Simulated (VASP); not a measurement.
AcTe, 2 atoms in the cell. Symmetry: Fm-3m, No. 225, cubic system. Conventional cell: a = 6.601 Å, b = 6.601 Å, c = 6.601 Å, α = 90.00°, β = 90.00°, γ = 90.00°. Ac (site symmetry m-3m) has 6 Te at 3.30 Å within 4.3 Å. Te (site symmetry m-3m) has 6 Ac at 3.30 Å within 4.3 Å. 

```yaml
Program: VASP 6.6.1
Task: single point
Functional: PBEsol
Potentials_or_basis: VASP PAW PBE potentials, release 64 (Ac, Te)
Cutoff: 520 eV
k_mesh: 8 × 8 × 8
Occupations: gaussian, width 0.05 eV
Spin: no spin polarisation
Dipole_correction: no
Further_INCAR_settings: ALGO = Normal; EDIFF = 1e-07; NBANDS = 16
```

Potentials or basis: VASP PAW PBE potentials, release 64 (Ac, Te).

Run with:

```sh
$ cat potpaw_PBE.64/Ac/POTCAR potpaw_PBE.64/Te/POTCAR > POTCAR
$ mpirun -np 1 vasp_std > vasp.out
```

Hardware: 1 thread of Intel(R) Xeon(R) 6975P-C (Granite Rapids), on a shared host.

Problem. Estimate the wall time of this run.

Solution. It took 21 s on 1 thread of Intel(R) Xeon(R) 6975P-C (Granite Rapids), with other jobs on the host, peak memory 0.22 GiB. Counts: scf iterations 15, k points 29.
